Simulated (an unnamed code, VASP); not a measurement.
## KBr in VASP and in the unnamed code

The input INCAR:

```
SYSTEM = KBr
  ALGO = Normal
  EDIFF = 1E-6
  ENCUT = 520
  ISIF = 2
  ISMEAR = 0
  LASPH = .TRUE.
  LCHARG = .FALSE.
  LREAL = .FALSE.
  LWAVE = .FALSE.
  NBANDS = 24
  NELM = 60
  PREC = Accurate
  SIGMA = 0.05
```

File KPOINTS:

```
k-points
0
G
  6 6 4
  0 0 0
```

The input POSCAR:

```
KBr
1.0
    3.7982230815      0.0000000000      0.0000000000
    0.0000000000      3.7982230815      0.0000000000
    0.0000000000      0.0000000000      7.5964461630
K Br
2 2
Direct
    0.0000000000      0.0000000000      0.0000000000
    0.0000000000      0.0000000000      0.5000000000
    0.4709139306      0.5000000000      0.2500000000
    0.5290860694      0.5000000000      0.7500000000
```

Input for the unnamed code:

```yaml
crystal:
  lattice:
    - [3.7982230815, 0.0, 0.0]
    - [0.0, 3.7982230815, 0.0]
    - [0.0, 0.0, 7.596446163]
  atoms:
    - { symbol: K, position: [0.0, 0.0, 0.0] }
    - { symbol: K, position: [0.0, 0.0, 0.5] }
    - { symbol: Br, position: [0.4709139306, 0.5, 0.25] }
    - { symbol: Br, position: [0.5290860694, 0.5, 0.75] }
basis:
  ecutwfc: 420
kpoints:
  mp_grid: { grid: [6, 6, 4] }
hamiltonian:
  xc: lda
scf:
  occupations: { method: gaussian, width: 0.05 }
output:
  forces: true
  stress: true
  eigenvalues: true
```

Change from the starting cell: mode 4 frozen in at -0.111 Å, equal normal strain along x, y and z -0.0083.

Alike in both runs: task single point; functional LDA; k mesh 6 × 6 × 4; occupations gaussian, width 0.05 eV; no spin polarisation.

```csv
,VASP,unnamed code
version,VASP 6.6.1,unnamed code
potentials or method,"VASP PAW LDA potentials, release 64 (K_sv, Br)","scalar-relativistic, plane waves, PAW"
plane-wave cutoff (eV),520,420
valence electrons in the cell,32,32
```

|  | VASP | unnamed code | unnamed code less VASP |
| --- | --- | --- | --- |
| gap on the k mesh at the Fermi level (eV) | 4.14 | 4.13 | -0.011 |
| least direct gap on the mesh (eV) | 4.46 | 4.45 | -0.012 |
| pressure (GPa) | 0.8 | 0.7 | -0.12 |
| rms of the force components (eV/Å) | 0.053 | 0.052 | -0.0018 |

LDA's correlation is that of Perdew and Zunger in VASP and of Perdew and Wang (1992) in the unnamed code. Atom by atom the forces differ by 0.002 eV/Å (rms over components).

How long it took:

- unnamed code: 5.3 s of wall time on 1 thread of an Arm Neoverse V1, started by `dft run input.yaml --threads 1 --pin off --max-ram 2048MiB --backend cpu --events-out ev --progress --plain --runs-dir out`.

Each run was timed once on a shared host, so it is rough. A time includes anything else that the run computed. The unnamed code was a development build. These times show the scale of the cost.
